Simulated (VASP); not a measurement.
A run of VASP 6.6.1 is set up as follows.

File INCAR:

```
ALGO     = Normal         # electronic algorithm
EDIFF    = 1E-6           # SCF threshold, eV
ENCUT    = 600            # plane-wave cutoff, eV
GGA      = CA             # functional
GGA_COMPAT= False        
ISIF     = 2              # what is computed and relaxed
ISMEAR   = 0              # smearing method
LASPH    = True           # aspherical terms in the spheres
LCHARG   = False          # write CHGCAR
LREAL    = False          # projectors in reciprocal space
LWAVE    = False          # write WAVECAR
NBANDS   = 20             # bands
NELM     = 120            # most SCF steps
PREC     = Accurate       # precision mode
SIGMA    = 0.05           # smearing width, eV
```

KPOINTS

```
k-points
0
Gamma
  6 6 6
```

Contents of POSCAR:

```
CdF2
1.0
    0.0000000000      2.6486205152      2.6486205152
    2.6486205152      0.0000000000      2.6486205152
    2.6486205152      2.6486205152      0.0000000000
Cd F
1 2
Direct
    0.0000000000      0.0000000000      0.0000000000
    0.2500000000      0.2500000000      0.2500000000
    0.7500000000      0.7500000000      0.7500000000
```

Potentials or basis: VASP PAW LDA potentials, release 64 (Cd, F).

The run is started by

```sh
$ cat potpaw_LDA.64/Cd/POTCAR potpaw_LDA.64/F/POTCAR > POTCAR
$ mpirun -np 1 vasp_std > vasp.out
```

Task: What does it give for the band gap on the k mesh?

Result: 3.00 eV (least direct gap 3.39 eV).

Task: Estimate the pressure.

Result: 1.1 GPa.

A k mesh can miss the band edges.

The LDA single point behind this (3 atoms in its input) took 29 s of wall time on one MPI rank of Intel Xeon 8481C. The host was shared, so the time is rough.
